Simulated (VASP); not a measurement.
# I (I4/mmm) in VASP: further runs

Runs on I. Level: PBE. Tasks: single point.

Everything below comes from runs of VASP 6.6.1. Logs are shortened: lines on timing, memory, paths and dates and some standing lists are left out, and cuts for length are marked.

## 1. The cell of the first run

Symmetry: I4/mmm, No. 139, tetragonal system. Conventional cell: a = 3.223 Å, b = 3.223 Å, c = 9.266 Å, α = 90.00°, β = 90.00°, γ = 90.00°. Within 4.2 Å of I (site symmetry 4/mmm) lie 4 I at 3.22 Å.

## 2. Single point, PBE (strained)

File INCAR:

```
PREC     = Accurate       # precision mode
ENCUT    = 520            # plane-wave cutoff, eV
EDIFF    = 1E-6           # SCF threshold, eV
ISMEAR   = 0              # smearing method
SIGMA    = 0.1            # smearing width, eV
LREAL    = False          # projectors in reciprocal space
LASPH    = True           # aspherical terms in the spheres
NELM     = 60             # most SCF steps
ALGO     = Normal         # electronic algorithm
ISIF     = 2              # what is computed and relaxed
LWAVE    = False          # write WAVECAR
LCHARG   = False          # write CHGCAR
GGA      = PE             # functional
NBANDS   = 10             # bands
```

File KPOINTS:

```
Automatic mesh
0
Gamma
  18 18 18
```

File POSCAR:

```
I
1.0
   -1.6116169838      1.6116169838      4.6332447631
    1.6116169838     -1.6116169838      4.6332447631
    1.6116169838      1.6116169838     -4.6332447631
I
1
Direct
    0.0000000000      0.0000000000      0.0000000000
```

Potentials or basis: VASP PAW PBE potentials, release 64 (I).

On the command line:

```bash
$ cat potpaw_PBE.64/I/POTCAR > POTCAR
$ mpirun -np 1 vasp_std > vasp.out
```

OUTCAR:

```text
PREC = Accurate
   ENCUT = 520
   EDIFF = 1E-6
   ISMEAR = 0
   LREAL = False
   LASPH = True
   NELM = 60
   ISIF = 2
   GGA = PE

 ion  position               nearest neighbor table
   1  0.000  0.000  0.000-

  LATTYP: Found a body centered tetragonal cell.
 ALAT       =     3.2232339676
 C/A-ratio  =     2.8749044033

  Lattice vectors:

 A1 = (  -1.6116169838,   1.6116169838,   4.6332447631)
 A2 = (   1.6116169838,  -1.6116169838,   4.6332447631)
 A3 = (   1.6116169838,   1.6116169838,  -4.6332447631)

Analysis of symmetry for initial positions (statically):
=====================================================================
 Subroutine PRICEL returns:
 Original cell was already a primitive cell.

 Routine SETGRP: Setting up the symmetry group for a
 body centered tetragonal supercell.

 Subroutine GETGRP returns: Found 16 space group operations
 (whereof 16 operations were pure point group operations)
 out of a pool of 16 trial point group operations.

The static configuration has the point symmetry D_4h.

Analysis of symmetry for dynamics (positions and initial velocities):
=====================================================================
 Subroutine PRICEL returns:
 Original cell was already a primitive cell.

 Routine SETGRP: Setting up the symmetry group for a
 body centered tetragonal supercell.

 Subroutine GETGRP returns: Found 16 space group operations
 (whereof 16 operations were pure point group operations)
 out of a pool of 16 trial point group operations.

The dynamic configuration has the point symmetry D_4h.

 Subroutine INISYM returns: Found 16 space group operations
 (whereof 16 operations are pure point group operations),
 and found     1 'primitive' translations

----------------------------------------------------------------------------------------

                                     Primitive cell

  volume of cell :      48.1359

  direct lattice vectors                    reciprocal lattice vectors
    -1.611616984  1.611616984  4.633244763     0.000000000  0.310247413  0.107915732
     1.611616984 -1.611616984  4.633244763     0.310247413  0.000000000  0.107915732
     1.611616984  1.611616984 -4.633244763     0.310247413  0.310247413  0.000000000

  length of vectors
     5.163484835  5.163484835  5.163484835     0.328480232  0.328480232  0.438756099

  position of ions in fractional coordinates (direct lattice)
     0.000000000  0.000000000  0.000000000

  ion indices of the primitive-cell ions
[... 79 lines left out ...]
   NFREE  =      0    steps in history (QN), initial steepest desc. (CG)
   ISIF   =      2    stress and relaxation
   ISYM   =      2    0-nonsym 1-usesym 2-fastsym
   POTIM  = 0.5000    time-step for ionic-motion
   TEBEG  =    0.0;   TEEND  =   0.0 temperature during run
   PSTRESS=    0.0 pullay stress
   NELECT =       7.0000    total number of electrons
   NUPDOWN=      -1.0000    fix difference up-down
   EMIN   =  10.00;   EMAX   =-10.00  energy-range for DOS
   EFERMI =   0.00;   METHOD = LEGACY
   ISMEAR =     0;   SIGMA  =   0.10  broadening in eV -4-tet -1-fermi 0-gaus
   EFERMI_NEDOS =   21; number of points for ismear=-14 and -15
   IALGO  =     38    algorithm
   IMIX   =      4    mixing-type and parameters
     AMIX     =   0.40;   BMIX     =  1.00
     AMIX_MAG =   1.60;   BMIX_MAG =  1.00
  volume/ion in A,a.u.               =      48.14       324.84
  Fermi-wavevector in a.u.,A,eV,Ry     =   0.860897  1.626859 10.083872  0.741144
  Thomas-Fermi vector in A             =   1.978470
   LORBIT       =      0    0 simple, 1 ext, 2 COOP (PROOUT), +10 PAW based schemes
   GGA     = PE    functional components
   LHFCALC =     F    Hartree Fock is set to
   AEXX    =    0.0000 exact exchange contribution
   IVDW    =     0    specifies the selected vdW correction
   LEPSILON=     F    determine dielectric tensor
   LRPA    =     F    only Hartree local field effects (RPA)
 non-spin polarized calculation
 Gauss-broadening in eV      SIGMA  =   0.10
  energy-cutoff  :      520.00
  volume of cell :       48.14
 maximum number of plane-waves:      1315
   NGX = 19   NGY = 19   NGZ = 19

 number of electron       7.0000000 magnetization

 Free energy of the ion-electron system (eV)
  ---------------------------------------------------
  ext. energy  EPLUGINS =         0.00000000
  ---------------------------------------------------
  free energy    TOTEN  =        -1.41696935 eV

  energy without entropy =       -1.41326543  energy(sigma->0) =       -1.41511739

 E-fermi :   1.9909     XC(G=0):  -7.3623

 val. band max:        1.9768498628   @ k =  -0.3333   0.3333   0.1667
 cond. band min:       2.0058204315   @ k =  -0.4444   0.5000   0.3333
 fundamental gap:      0.0289705687
 Fermi energy:         1.9908653609

 k-point     1 :       0.0000    0.0000    0.0000
  band No.  band energies     occupation
      1     -11.6786      2.00000
      2      -0.5421      2.00000
      3       2.9140      0.00000
      4       2.9140      0.00000
      5       6.0621      0.00000
      6       9.3402      0.00000
      7       9.9720      0.00000
      8      14.6732      0.00000
      9      14.9078      0.00000
     10      14.9078      0.00000
[... 287 lines left out ...]
 k-point    24 :      -0.2222    0.0556   -0.0000
  band No.  band energies     occupation
      1     -11.1846      2.00000
      2      -0.1978      2.00000
      3      -0.0867      2.00000
      4       2.9691      0.00000
      5       6.9875      0.00000
      6      10.2007      0.00000
      7      10.5250      0.00000
      8      13.7880      0.00000
      9      14.3257      0.00000
     10      15.6719      0.00000

 [... further k-points ...]

------------------------ aborting loop because EDIFF is reached ----------------------------------------

  FORCE on cell =-STRESS in cart. coord.  units (eV):
  Direction    XX          YY          ZZ          XY          YZ          ZX
  --------------------------------------------------------------------------------------
  -------------------------------------------------------------------------------------
  Total        0.1160370      0.1160370     -0.0039849      0.0000000     -0.0000000      0.0000000
  in kB        3.8622292      3.8622292     -0.1326364      0.0000000     -0.0000000      0.0000000
  external PRESSURE =       2.5306073 kB  Pullay stress =       0.0000000 kB

 VOLUME and BASIS-vectors are now :
 -----------------------------------------------------------------------------
  energy-cutoff  :      520.00
  volume of cell :       48.14
      direct lattice vectors                 reciprocal lattice vectors
    -1.611616984  1.611616984  4.633244763     0.000000000  0.310247413  0.107915732
     1.611616984 -1.611616984  4.633244763     0.310247413  0.000000000  0.107915732
     1.611616984  1.611616984 -4.633244763     0.310247413  0.310247413  0.000000000

 POSITION                                       TOTAL-FORCE (eV/Angst)
 -----------------------------------------------------------------------------------
      0.00000      0.00000      0.00000        -0.000000      0.000000      0.000000
 -----------------------------------------------------------------------------------
    total drift:                                0.000000      0.000000     -0.000000

  FREE ENERGIE OF THE ION-ELECTRON SYSTEM (eV)
  ---------------------------------------------------
  free  energy   TOTEN  =        -1.4169693519 eV

  energy  without entropy=       -1.4132654293  energy(sigma->0) =       -1.41511739
```

Wall time 3.6 min (1 thread of AMD EPYC 9R45 (Zen 5), shared host); peak memory 0.36 GiB.

Results:

- Free energy: -1.4170 eV
- Pressure: 0.3 GPa
- Band gap on the k mesh: zero (an odd number of electrons rules out a gap without spin polarisation)

Caveat: the cell differs from its parent crystal (strained); spin-orbit coupling is left out, which moves the levels of the heavy elements; an odd number of electrons without spin polarisation forces a metal; a magnetic or distorted state may lie lower.

## 3. Single point, PBE (strained)

File INCAR:

```
PREC     = Accurate       # precision mode
ENCUT    = 520            # plane-wave cutoff, eV
EDIFF    = 1E-6           # SCF threshold, eV
ISMEAR   = 0              # smearing method
SIGMA    = 0.1            # smearing width, eV
LREAL    = F              # projectors in reciprocal space
LASPH    = T              # aspherical terms in the spheres
NELM     = 100            # most SCF steps
ALGO     = Fast           # electronic algorithm
ISIF     = 2              # what is computed and relaxed
LWAVE    = F              # write WAVECAR
LCHARG   = T              # write CHGCAR
GGA      = PE             # functional
LELF     = T              # ELF
LVHAR    = T            
NBANDS   = 10             # bands
```

File KPOINTS:

```
regular mesh
0
Gamma
  18 18 18
```

File POSCAR:

```
I
1.0
   -1.5270078605      1.5270078605      4.2822084166
    1.5270078605     -1.5270078605      4.2822084166
    1.5270078605      1.5270078605     -4.2822084166
I
1
Direct
    0.0000000000      0.0000000000      0.0000000000
```

Potentials or basis: VASP PAW PBE potentials, release 64 (I).

On the command line:

```bash
$ cat potpaw_PBE.64/I/POTCAR > POTCAR
$ mpirun -np 1 vasp_std > vasp.out
```

Wall time 7.3 min (1 thread of Oxide Virtual Turin-like, shared host); peak memory 0.31 GiB.

The run converged. Its results:

| Property | Result |
| --- | --- |
| Free energy | -1.3028 eV |
| Pressure | 5.8 GPa |
| Band gap on the k mesh | zero (an odd number of electrons rules out a gap without spin polarisation) |

Stress tensor (GPa, compression positive):
```
8.57 0.00 0.00
0.00 8.57 0.00
0.00 0.00 0.12
```

Levels at points of the mesh, in eV from the Fermi level:
```csv
k point,band 2,band 3,band 4,band 5,band 6,band 7
"(0.00, 0.00, 0.00)",-3.26,1.14,1.14,3.42,7.03,8.37
"(0.50, 0.00, 0.00)",-6.37,-2.26,2.47,4.19,9.45,9.52
"(0.50, 0.50, 0.00)",-4.88,-4.75,-0.68,3.13,6.17,8.63
"(0.50, 0.50, 0.50)",-4.65,1.04,1.04,6.80,7.87,8.89
```

Caveat: the cell differs from its parent crystal (strained); the stress differs along the axes, from 0 to 9 GPa; spin-orbit coupling is left out, which moves the levels of the heavy elements; an odd number of electrons without spin polarisation forces a metal; a magnetic or distorted state may lie lower.

## 4. Single point, PBE (strained)

File INCAR:

```
SYSTEM = I
ALGO = Fast
EDIFF = 1E-6
ENCUT = 520
GGA = PE
ISIF = 2
ISMEAR = 0
LASPH = .True.
LCHARG = .True.
LELF = .True.
LREAL = .False.
LVHAR = .True.
LWAVE = .False.
NBANDS = 10
NELM = 60
PREC = Accurate
SIGMA = 0.1
```

File KPOINTS:

```
k-points
0
Gamma
  18 18 18
  0 0 0
```

File POSCAR:

```
I
1.0
   -1.5909135470      1.5909135470      4.4507109807
    1.5909135470     -1.5909135470      4.4507109807
    1.5909135470      1.5909135470     -4.4507109807
I
1
Direct
    0.0000000000      0.0000000000      0.0000000000
```

On the command line:

```bash
$ cat potpaw_PBE.64/I/POTCAR > POTCAR
$ mpirun -np 1 vasp_std > vasp.out
```

Run time: 11 min. Hardware: 1 thread of Oxide Virtual Turin-like, shared host; peak memory 0.36 GiB.

It converged, with:

```yaml
Free_energy: -1.4086 eV
Pressure: 1.2 GPa
Band_gap_on_the_k_mesh: zero (an odd number of electrons rules out a gap without spin polarisation)
```

Stress tensor (GPa, compression positive):
```
1.83 0.00 0.00
0.00 1.83 0.00
0.00 0.00 0.05
```

Levels at points of the mesh, in eV from the Fermi level:
```tsv
k point	band 1	band 2	band 3	band 4	band 5	band 6	band 7	band 8	band 9
(0.00, 0.00, 0.00)	-13.93	-2.62	0.98	0.98	3.98	7.29	8.09	12.75	12.90
(0.50, 0.00, 0.00)	-12.45	-5.35	-1.78	2.02	4.82	9.48	9.52	10.36	11.85
(0.50, 0.50, 0.00)	-10.99	-4.11	-4.00	-0.51	3.87	6.63	8.84	10.17	11.06
(0.50, 0.50, 0.50)	-13.85	-3.74	0.91	0.91	7.09	7.71	8.66	11.27	14.55
```

Caveat: the cell differs from its parent crystal (strained); spin-orbit coupling is left out, which moves the levels of the heavy elements; an odd number of electrons without spin polarisation forces a metal; a magnetic or distorted state may lie lower.

## 5. Single point, PBE (strained)

File INCAR:

```
SYSTEM = I
PREC = Accurate ; ENCUT = 520
EDIFF = 1E-7 ; ISMEAR = 0
SIGMA = 0.1 ; LREAL = .FALSE.
LASPH = .TRUE. ; NELM = 60
ALGO = Fast ; ISIF = 2
LWAVE = .FALSE. ; LCHARG = .TRUE.
GGA = PE ; LELF = .TRUE.
LVHAR = .TRUE. ; NBANDS = 10
```

File KPOINTS:

```
regular mesh
0
G
  18 18 18
  0 0 0
```

File POSCAR:

```
I
1.0
   -1.6481553149      1.6481553149      4.6016425358
    1.6481553149     -1.6481553149      4.6016425358
    1.6481553149      1.6481553149     -4.6016425358
I
1
Direct
    0.0000000000      0.0000000000      0.0000000000
```

Potentials or basis: VASP PAW PBE potentials, release 64 (I).

On the command line:

```bash
$ cat potpaw_PBE.64/I/POTCAR > POTCAR
$ mpirun -np 1 vasp_std > vasp.out
```

OUTCAR:

```text
SYSTEM = I
   PREC = Accurate
   ENCUT = 520
   EDIFF = 1E-7
   ISMEAR = 0
   LREAL = .FALSE.
   LASPH = .TRUE.
   NELM = 60
   ISIF = 2
   GGA = PE

 ion  position               nearest neighbor table
   1  0.000  0.000  0.000-

  LATTYP: Found a body centered tetragonal cell.
 ALAT       =     3.2963106298
 C/A-ratio  =     2.7919956901

  Lattice vectors:

 A1 = (  -1.6481553149,   1.6481553149,   4.6016425358)
 A2 = (   1.6481553149,  -1.6481553149,   4.6016425358)
 A3 = (   1.6481553149,   1.6481553149,  -4.6016425358)

Analysis of symmetry for initial positions (statically):
=====================================================================
 Subroutine PRICEL returns:
 Original cell was already a primitive cell.

 Routine SETGRP: Setting up the symmetry group for a
 body centered tetragonal supercell.

 Subroutine GETGRP returns: Found 16 space group operations
 (whereof 16 operations were pure point group operations)
 out of a pool of 16 trial point group operations.

The static configuration has the point symmetry D_4h.

[... 164 lines left out ...]
 Fermi energy:         1.5152249197

 k-point     1 :       0.0000    0.0000    0.0000
  band No.  band energies     occupation
      1     -11.7613      2.00000
      2      -0.6553      2.00000
      3       2.3552      0.00000
      4       2.3552      0.00000
      5       5.8693      0.00000
      6       8.9997      0.00000
      7       9.4176      0.00000
      8      14.0886      0.00000
      9      14.2273      0.00000
     10      14.2273      0.00000
[... 287 lines left out ...]
 k-point    24 :      -0.2222    0.0556   -0.0000
  band No.  band energies     occupation
      1     -11.3230      2.00000
      2      -0.4225      2.00000
      3      -0.3037      2.00000
      4       2.4008      0.00000
      5       6.7819      0.00000
      6       9.8254      0.00000
      7      10.0284      0.00000
      8      13.0293      0.00000
      9      13.7315      0.00000
     10      15.0038      0.00000

 [... further k-points ...]

------------------------ aborting loop because EDIFF is reached ----------------------------------------

  FORCE on cell =-STRESS in cart. coord.  units (eV):
  Direction    XX          YY          ZZ          XY          YZ          ZX
  --------------------------------------------------------------------------------------
  -------------------------------------------------------------------------------------
  Total       -0.4694825     -0.4694825      0.0022972      0.0000000     -0.0000000      0.0000000
  in kB      -15.0439158    -15.0439158      0.0736106      0.0000000     -0.0000000      0.0000000
  external PRESSURE =     -10.0047404 kB  Pullay stress =       0.0000000 kB

 VOLUME and BASIS-vectors are now :
 -----------------------------------------------------------------------------
  energy-cutoff  :      520.00
  volume of cell :       50.00
      direct lattice vectors                 reciprocal lattice vectors
    -1.648155315  1.648155315  4.601642536     0.000000000  0.303369467  0.108656854
     1.648155315 -1.648155315  4.601642536     0.303369467  0.000000000  0.108656854
     1.648155315  1.648155315 -4.601642536     0.303369467  0.303369467  0.000000000

 POSITION                                       TOTAL-FORCE (eV/Angst)
 -----------------------------------------------------------------------------------
      0.00000      0.00000      0.00000         0.000000     -0.000000     -0.000000
 -----------------------------------------------------------------------------------
    total drift:                                0.000000      0.000000     -0.000000

  FREE ENERGIE OF THE ION-ELECTRON SYSTEM (eV)
  ---------------------------------------------------
  free  energy   TOTEN  =        -1.4085711005 eV

  energy  without entropy=       -1.4047319989  energy(sigma->0) =       -1.40665155
```

It took 14 min on 1 thread of Oxide Virtual Turin-like, shared host; peak memory 0.38 GiB.

Results:

| Property | Result |
| --- | --- |
| Free energy | -1.4086 eV |
| Pressure | -1.0 GPa |
| Band gap on the k mesh | zero (an odd number of electrons rules out a gap without spin polarisation) |

Stress tensor (GPa, compression positive):
```
-1.50  0.00  0.00
 0.00 -1.50  0.00
 0.00  0.00  0.01
```

Caveat: the cell differs from its parent crystal (strained); spin-orbit coupling is left out, which moves the levels of the heavy elements; an odd number of electrons without spin polarisation forces a metal; a magnetic or distorted state may lie lower.

## 6. Overview

| cell | gap on the mesh (eV) | pressure (GPa) |
| --- | --- | --- |
| a = 5.163 Å, angles 143.6, 143.6, 52.4°, 1 atom | none | 0.3 |
| a = 4.796 Å, angles 142.9, 142.9, 53.5°, 1 atom | none | 5.8 |
| a = 4.987 Å, angles 142.8, 142.8, 53.6°, 1 atom | none | 1.2 |
| a = 5.158 Å, angles 142.7, 142.7, 53.7°, 1 atom | none | -1.0 |

Alike in all rows: task single point; level PBE; potentials or basis VASP PAW PBE potentials, release 64 (I); no spin polarisation; k mesh 18 × 18 × 18; cutoff (eV) 520; smearing gaussian 0.1 eV.

Caveats: spin-orbit coupling is left out, which moves the levels of the heavy elements; an odd number of electrons without spin polarisation forces a metal; a magnetic or distorted state may lie lower; the stress differs along the axes, from 0 to 9 GPa (at least some runs).

Absolute energies hang on the potentials; compare differences alone.

The gap in the log of VASP goes by the Fermi energy; the results here count the filled bands.